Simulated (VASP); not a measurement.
# GaN (P6_3mc) in VASP: single point with PBE

Aim: the single point of GaN with PBE.

Everything below comes from runs of VASP 6.6.1. Logs are shortened: lines on timing, memory, paths and dates and some standing lists are left out, and cuts for length are marked.

### Step 1. The cell of the first run

It takes space group P6_3mc (No. 186, hexagonal). The conventional cell has a = 3.180 Å, b = 3.180 Å, c = 5.166 Å, α = 90.00°, β = 90.00°, γ = 120.00°. Within 2.6 Å of Ga (site symmetry 3m) lie 4 N at 1.94 to 1.95 Å. N (site symmetry 3m) has 4 Ga at 1.94 to 1.95 Å within 2.6 Å.

### Step 2. Single point, PBE

The input, INCAR:

```
SYSTEM = GaN
PREC     = Accurate       ! precision mode
ENCUT    = 600            ! plane-wave cutoff, eV
EDIFF    = 1E-6           ! SCF threshold, eV
ISMEAR   = 0              ! smearing method
SIGMA    = 0.01           ! smearing width, eV
LREAL    = .FALSE.        ! projectors in reciprocal space
LASPH    = .TRUE.         ! aspherical terms in the spheres
NELM     = 120            ! most SCF steps
ALGO     = Normal         ! electronic algorithm
ISIF     = 2              ! what is computed and relaxed
LWAVE    = .FALSE.        ! write WAVECAR
LCHARG   = .TRUE.         ! write CHGCAR
GGA      = PE             ! functional
LELF     = .TRUE.         ! ELF
LVHAR    = .TRUE.       
NBANDS   = 26             ! bands
GGA_COMPAT= .FALSE.
```

The input, KPOINTS:

```
Automatic mesh
0
G
  6 6 3
  0 0 0
```

The input, POSCAR:

```
GaN
1.0
    3.1800000000      0.0000000000      0.0000000000
   -1.5900000000      2.7539610000      0.0000000000
    0.0000000000      0.0000000000      5.1660000000
Ga N
2 2
Direct
    0.3333333333      0.6666666667      0.0000000000
    0.6666666667      0.3333333333      0.5000000000
    0.3333333333      0.6666666667      0.3750000000
    0.6666666667      0.3333333333      0.8750000000
```

Potentials or basis: VASP PAW PBE potentials, release 64 (Ga_d, N).

Run with:

```console
$ cat potpaw_PBE.64/Ga_d/POTCAR potpaw_PBE.64/N/POTCAR > POTCAR
$ mpirun -np 1 vasp_std > vasp.out
```

OUTCAR:

```text
SYSTEM = GaN
   PREC = Accurate
   ENCUT = 600
   EDIFF = 1E-6
   ISMEAR = 0
   LREAL = .FALSE.
   LASPH = .TRUE.
   NELM = 120
   ISIF = 2
   GGA = PE

 ion  position               nearest neighbor table
   1  0.333  0.667  0.000-   3 1.94   4 1.95   4 1.95   4 1.95
   2  0.667  0.333  0.500-   4 1.94   3 1.95   3 1.95   3 1.95
   3  0.333  0.667  0.375-   1 1.94   2 1.95   2 1.95   2 1.95
   4  0.667  0.333  0.875-   2 1.94   1 1.95   1 1.95   1 1.95

  LATTYP: Found a hexagonal cell.
 ALAT       =     3.1800000000
 C/A-ratio  =     1.6245283019

  Lattice vectors:

 A1 = (   3.1800000000,   0.0000000000,   0.0000000000)
 A2 = (  -1.5900000000,   2.7539610000,   0.0000000000)
 A3 = (   0.0000000000,   0.0000000000,   5.1660000000)

Analysis of symmetry for initial positions (statically):
=====================================================================
 Subroutine PRICEL returns:
 Original cell was already a primitive cell.

 Routine SETGRP: Setting up the symmetry group for a
 hexagonal supercell.

 Subroutine GETGRP returns: Found 12 space group operations
 (whereof  6 operations were pure point group operations)
 out of a pool of 24 trial point group operations.

The static configuration has the point symmetry C_3v.
 The point group associated with its full space group is C_6v.

Analysis of symmetry for dynamics (positions and initial velocities):
=====================================================================
 Subroutine PRICEL returns:
 Original cell was already a primitive cell.

 Routine SETGRP: Setting up the symmetry group for a
 hexagonal supercell.

 Subroutine GETGRP returns: Found 12 space group operations
 (whereof  6 operations were pure point group operations)
 out of a pool of 24 trial point group operations.

The dynamic configuration has the point symmetry C_3v.
 The point group associated with its full space group is C_6v.

 Subroutine INISYM returns: Found 12 space group operations
 (whereof  6 operations are pure point group operations),
 and found     1 'primitive' translations

----------------------------------------------------------------------------------------

                                     Primitive cell

  volume of cell :      45.2417

  direct lattice vectors                    reciprocal lattice vectors
     3.180000000  0.000000000  0.000000000     0.314465409  0.181556674  0.000000000
    -1.590000000  2.753961000  0.000000000     0.000000000  0.363113348  0.000000000
     0.000000000  0.000000000  5.166000000     0.000000000  0.000000000  0.193573364

  length of vectors
     3.180000000  3.180000187  5.166000000     0.363113370  0.363113348  0.193573364

  position of ions in fractional coordinates (direct lattice)
     0.333333333  0.666666667  0.000000000
     0.666666667  0.333333333  0.500000000
     0.333333333  0.666666667  0.375000000
     0.666666667  0.333333333  0.875000000

  ion indices of the primitive-cell ions
   primitive index   ion index
                 1           1
                 2           2
                 3           3
                 4           4

----------------------------------------------------------------------------------------

 KPOINTS: Automatic mesh

Automatic generation of k-mesh.
 Grid dimensions read from file:
 generate k-points for:    6    6    3

 Generating k-lattice:

  Cartesian coordinates                     Fractional coordinates (reciprocal lattice)
     0.052410901  0.030259446  0.000000000     0.166666667  0.000000000  0.000000000
     0.000000000  0.060518891  0.000000000     0.000000000  0.166666667  0.000000000
     0.000000000  0.000000000  0.064524455     0.000000000  0.000000000  0.333333333

  Length of vectors
     0.060518895  0.060518891  0.064524455

  Shift w.r.t. Gamma in fractional coordinates (k-lattice)
     0.000000000  0.000000000  0.000000000

 Subroutine IBZKPT returns following result:
 ===========================================

 Found     14 irreducible k-points:

 Following reciprocal coordinates:
            Coordinates               Weight
  0.000000  0.000000  0.000000      1.000000
  0.166667  0.000000  0.000000      6.000000
  0.333333  0.000000  0.000000      6.000000
  0.500000  0.000000  0.000000      3.000000
  0.166667  0.166667  0.000000      6.000000
  0.333333  0.166667  0.000000     12.000000
  0.333333  0.333333  0.000000      2.000000
  0.000000  0.000000  0.333333      2.000000
  0.166667  0.000000  0.333333     12.000000
  0.333333  0.000000  0.333333     12.000000
  0.500000  0.000000  0.333333      6.000000
  0.166667  0.166667  0.333333     12.000000
  0.333333  0.166667  0.333333     24.000000
  0.333333  0.333333  0.333333      4.000000
   k-points           NKPTS =     14   k-points in BZ     NKDIM =     14   number of bands    NBANDS=     26
   number of dos      NEDOS =    301   number of ions     NIONS =      4
   total plane-waves  NPLWV =  32928
   dimension x,y,z NGX =    28 NGY =   28 NGZ =   42
   dimension x,y,z NGXF=    56 NGYF=   56 NGZF=   84
   ions per type =               2   2
   NGX,Y,Z   is equivalent  to a cutoff of  14.64, 14.64, 13.52 a.u.
   NGXF,Y,Z  is equivalent  to a cutoff of  29.28, 29.28, 27.03 a.u.
 SYSTEM =  GaN
   PREC   = accura    normal or accurate (medium, high low for compatibility)
   ISTART =      0    job   : 0-new  1-cont  2-samecut
   ICHARG =      2    charge: 1-file 2-atom 10-const
   ISPIN  =      1    spin polarized calculation?
   LNONCOLLINEAR =      F non collinear calculations
   LSORBIT =      F    spin-orbit coupling
   LASPH  =      T    aspherical Exc in radial PAW
   ENCUT  =  600.0 eV  44.10 Ry    6.64 a.u.   6.35  6.35 10.32*2*pi/ulx,y,z
   NELM   =    120;   NELMIN=  2; NELMDL= -5     # of ELM steps
   EDIFF  = 0.1E-05   stopping-criterion for ELM
   LREAL  =      F    real-space projection
   EDIFFG = 0.1E-04   stopping-criterion for IOM
   NSW    =      0    number of steps for IOM
   IBRION =     -1    ionic relax: 0-MD 1-quasi-New 2-CG
   NFREE  =      0    steps in history (QN), initial steepest desc. (CG)
   ISIF   =      2    stress and relaxation
   ISYM   =      2    0-nonsym 1-usesym 2-fastsym
   POTIM  = 0.5000    time-step for ionic-motion
   TEBEG  =    0.0;   TEEND  =   0.0 temperature during run
   PSTRESS=    0.0 pullay stress
   NELECT =      36.0000    total number of electrons
   NUPDOWN=      -1.0000    fix difference up-down
   EMIN   =  10.00;   EMAX   =-10.00  energy-range for DOS
   EFERMI =   0.00;   METHOD = LEGACY
   ISMEAR =     0;   SIGMA  =   0.01  broadening in eV -4-tet -1-fermi 0-gaus
   EFERMI_NEDOS =   21; number of points for ismear=-14 and -15
   IALGO  =     38    algorithm
   IMIX   =      4    mixing-type and parameters
     AMIX     =   0.40;   BMIX     =  1.00
     AMIX_MAG =   1.60;   BMIX_MAG =  1.00
  volume/ion in A,a.u.               =      11.31        76.33
  Fermi-wavevector in a.u.,A,eV,Ry     =   1.517036  2.866782 31.312425  2.301398
  Thomas-Fermi vector in A             =   2.626345
   LORBIT       =      0    0 simple, 1 ext, 2 COOP (PROOUT), +10 PAW based schemes
   GGA     = PE    functional components
   LHFCALC =     F    Hartree Fock is set to
   AEXX    =    0.0000 exact exchange contribution
   IVDW    =     0    specifies the selected vdW correction
   LEPSILON=     F    determine dielectric tensor
   LRPA    =     F    only Hartree local field effects (RPA)
 non-spin polarized calculation
 Gauss-broadening in eV      SIGMA  =   0.01
  energy-cutoff  :      600.00
  volume of cell :       45.24
 maximum number of plane-waves:      1521
 NGX is ok and might be reduce to    28

 number of electron      35.9999995 magnetization

 Free energy of the ion-electron system (eV)
  ---------------------------------------------------
  ext. energy  EPLUGINS =         0.00000000
  ---------------------------------------------------
  free energy    TOTEN  =       -24.28061762 eV

  energy without entropy =      -24.28061762  energy(sigma->0) =      -24.28061762

 E-fermi :   5.5151     XC(G=0): -11.7213

 val. band max:        5.4359016508   @ k =   0.0000   0.0000   0.0000
 cond. band min:       7.4073872846   @ k =   0.0000   0.0000   0.0000
 fundamental gap:      1.9714856338
 Fermi energy:         5.5150641351

 k-point     1 :       0.0000    0.0000    0.0000
  band No.  band energies     occupation
      1     -10.6358      2.00000
      2      -9.6763      2.00000
      3      -8.0241      2.00000
      4      -8.0027      2.00000
      5      -8.0027      2.00000
      6      -7.9381      2.00000
[... 18 lines left out ...]
     25      17.2029      0.00000
     26      17.2029      0.00000

 k-point     2 :       0.1667    0.0000    0.0000
  band No.  band energies     occupation
      1     -10.3765      2.00000
      2      -9.6144      2.00000
      3      -7.9902      2.00000
      4      -7.9679      2.00000
      5      -7.9267      2.00000
      6      -7.8910      2.00000
[... 18 lines left out ...]
     25      16.9207      0.00000
     26      17.7138      0.00000

 k-point     3 :       0.3333    0.0000    0.0000
  band No.  band energies     occupation
      1      -9.8920      2.00000
      2      -9.5301      2.00000
      3      -7.9515      2.00000
      4      -7.9317      2.00000
      5      -7.8523      2.00000
      6      -7.7855      2.00000
[... 18 lines left out ...]
     25      17.1017      0.00000
     26      18.7148      0.00000

 k-point     4 :       0.5000    0.0000    0.0000
  band No.  band energies     occupation
      1      -9.6970      2.00000
      2      -9.5077      2.00000
      3      -7.9547      2.00000
      4      -7.9297      2.00000
      5      -7.8333      2.00000
      6      -7.7870      2.00000
[... 18 lines left out ...]
     25      17.9446      0.00000
     26      18.8955      0.00000
[... 206 lines left out ...]
      1      -9.8259      2.00000
      2      -9.5961      2.00000
      3      -7.9364      2.00000
      4      -7.9219      2.00000
      5      -7.8878      2.00000
      6      -7.8722      2.00000
[... 18 lines left out ...]
     25      16.7649      0.00000
     26      17.8195      0.00000

 k-point    13 :       0.3333    0.1667    0.3333
  band No.  band energies     occupation
      1      -9.6018      2.00000
      2      -9.5155      2.00000
      3      -7.9344      2.00000
      4      -7.9079      2.00000
      5      -7.8769      2.00000
      6      -7.8017      2.00000
[... 18 lines left out ...]
     25      17.4798      0.00000
     26      18.5435      0.00000

 k-point    14 :       0.3333    0.3333    0.3333
  band No.  band energies     occupation
      1      -9.5173      2.00000
      2      -9.5173      2.00000
      3      -7.9370      2.00000
      4      -7.8676      2.00000
      5      -7.8676      2.00000
      6      -7.8006      2.00000
[... 18 lines left out ...]
     25      18.7883      0.00000
     26      19.4077      0.00000

------------------------ aborting loop because EDIFF is reached ----------------------------------------

  FORCE on cell =-STRESS in cart. coord.  units (eV):
  Direction    XX          YY          ZZ          XY          YZ          ZX
  --------------------------------------------------------------------------------------
  -------------------------------------------------------------------------------------
  Total        1.8206897      1.8206900      2.4225998      0.0000000      0.0000000     -0.0000000
  in kB       64.4773559     64.4773660     85.7932159      0.0000000      0.0000000     -0.0000000
  external PRESSURE =      71.5826459 kB  Pullay stress =       0.0000000 kB

 VOLUME and BASIS-vectors are now :
 -----------------------------------------------------------------------------
  energy-cutoff  :      600.00
  volume of cell :       45.24
      direct lattice vectors                 reciprocal lattice vectors
     3.180000000  0.000000000  0.000000000     0.314465409  0.181556674  0.000000000
    -1.590000000  2.753961000  0.000000000     0.000000000  0.363113348  0.000000000
     0.000000000  0.000000000  5.166000000     0.000000000  0.000000000  0.193573364

 POSITION                                       TOTAL-FORCE (eV/Angst)
 -----------------------------------------------------------------------------------
     -0.00000      1.83597      0.00000        -0.000000     -0.000000     -0.133802
      1.59000      0.91799      2.58300         0.000000      0.000000     -0.133802
     -0.00000      1.83597      1.93725        -0.000000      0.000000      0.133802
      1.59000      0.91799      4.52025        -0.000000     -0.000000      0.133802
 -----------------------------------------------------------------------------------
    total drift:                               -0.000000     -0.000000     -0.000158

  FREE ENERGIE OF THE ION-ELECTRON SYSTEM (eV)
  ---------------------------------------------------
  free  energy   TOTEN  =       -24.2806176230 eV

  energy  without entropy=      -24.2806176230  energy(sigma->0) =      -24.28061762
```

Run time: 26 s. Hardware: 1 thread of Intel Xeon Platinum 8259CL at 2.50GHz (Skylake/Cascade Lake), shared host; peak memory 0.18 GiB.

What came out:

```yaml
Free_energy: -24.2806 eV
Pressure: 7.2 GPa
Largest_force: 0.134 eV/Å
Band_gap_on_the_k_mesh: 1.97 eV
```

Forces in eV/Å, atoms in the order of the input:
```
Ga   0.000  0.000 -0.134
Ga   0.000  0.000 -0.134
N    0.000  0.000  0.134
N    0.000  0.000  0.134
```

Caveat: the cell stands under pressure.
